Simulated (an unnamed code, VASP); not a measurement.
# One calculation of PbSe, two programs

```xyz
4
Lattice="0.0000 6.5387 3.0737 3.0737 0.0000 3.0737 3.0737 6.5387 0.0000" Properties=species:S:1:pos:R:3 pbc="T T T"
Pb    3.0737    1.8426    3.0216
Pb    3.0737   11.2348    3.0216
Se    3.0737    8.4459    3.0213
Se    3.0737    4.6315    3.0213
```

Alike in both runs: task single point; functional PBE; k mesh 6 × 6 × 6; occupations fermi-dirac, width 0.02 eV; no spin polarisation.

|  | VASP | unnamed code |
| --- | --- | --- |
| version | VASP 6.6.1 | unnamed code |
| potentials or method | VASP PAW PBE potentials, release 64 (Pb_d, Se) | plane waves, PAW |
| plane-wave cutoff (eV) | 520 | 420 |
| valence electrons in the cell | 40 | 60 |

```csv
,VASP,unnamed code,unnamed code less VASP
pressure (GPa),1.9,1.9,0.00
"traceless stress, the component that is largest in VASP (GPa)",0.29,0.26,-0.021
rms of the force components (eV/Å),0.068,0.063,-0.0043
```

Atom by atom the forces differ by 0.005 eV/Å (rms over components). The functional is the same, so the differences come from potentials, cutoffs and numerics. VASP's potentials hold 40 valence electrons a cell and the unnamed code's 60, so a difference there can come from the potentials and not from the codes.

Spin-orbit coupling is off throughout.

How long it took:

|  | VASP | unnamed code |
| --- | --- | --- |
| wall time | not given | 22 s |
| run on | 1 core | 2 threads |
| processor | AMD EPYC 9R45 (Zen 5) | Arm Neoverse V1 |
| launch command | `mpirun -np 1 vasp_std > vasp.out` | `dft run input.yaml --threads 2 --pin off --max-ram 2211MiB --backend cpu --events-out ev --progress --plain --runs-dir out` |

Each time is that of a single run on a host shared with other jobs, which can slow it. A run may also have computed things that aren't shown. The unnamed code was a development build.
